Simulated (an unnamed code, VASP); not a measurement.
# CaO: VASP beside the unnamed code

The input INCAR:

```
PREC = Accurate
ENCUT = 520
EDIFF = 1E-8
ISMEAR = -1
SIGMA = 0.03
LREAL = F
LASPH = T
NELM = 80
ALGO = Normal
ISIF = 2
LWAVE = F
LCHARG = F
GGA = PE
LEFG = T
NBANDS = 15
```

Contents of KPOINTS:

```
Automatic mesh
0
Gamma
  9 9 9
```

File POSCAR:

```
CaO
1.0
   -0.0979600000      2.4000200000      2.4000200000
    2.4000200000     -0.0979600000      2.4000200000
    2.4000200000      2.4000200000     -0.0979600000
Ca O
1 1
Direct
    0.0000000000      0.0000000000      0.0000000000
    0.5000000000      0.5000000000      0.5000000000
```

Input for the unnamed code:

```yaml
crystal:
  lattice:
    - [-0.09796, 2.40002, 2.40002]
    - [2.40002, -0.09796, 2.40002]
    - [2.40002, 2.40002, -0.09796]
  atoms:
    - { symbol: Ca, position: [0.0, 0.0, 0.0] }
    - { symbol: O, position: [0.5, 0.5, 0.5] }
kpoints:
  mp_grid: { grid: [9, 9, 9] }
scf:
  occupations: { method: fermi_dirac, width: 0.03 }
hamiltonian:
  xc: pbe
  pseudopotentials: { kind: paw }
output:
  forces: true
  stress: true
  eigenvalues: true
  efg: { contact_densities: true }
```

Change from the starting cell: equal xy, yz and zx shear strains of -4 %, PAW files.

Alike in both runs: task electric field gradients; functional PBE; k mesh 9 × 9 × 9; occupations fermi-dirac, width 0.03 eV; no spin polarisation.

|  | VASP | unnamed code |
| --- | --- | --- |
| version | VASP 6.6.1 | unnamed code |
| potentials or method | VASP PAW PBE potentials, release 64 (Ca_sv, O) | PAW with the unnamed code's default frozen-core files, scalar-relativistic |
| plane-wave cutoff (eV) | 520 | 420 |
| valence electrons in the cell | 16 | 16 |

The unnamed code gave:

* gap on the k mesh at the Fermi level (eV): 3.57
* pressure (GPa): -4.0
* traceless stress, the component that is largest in VASP (GPa): 2.70
* size of Vzz on the site where it differs most (V/Å²): 11.0

Q: Which values does VASP return?

A: gap on the k mesh at the Fermi level (eV): 3.55; pressure (GPa): -3.5; traceless stress, the component that is largest in VASP (GPa): 2.68; size of Vzz on the site where it differs most (V/Å²): 10.8.

Run times:

- unnamed code: 2.6 s of wall time on 1 thread of an Arm Neoverse V1, started by `dft run input.yaml --threads 1 --pin off --max-ram 2048MiB --backend cpu --events-out ev --progress --plain --runs-dir out`.

Each run was timed once on a shared host, so it is rough. A time includes anything else that the run computed. The unnamed code was a development build.
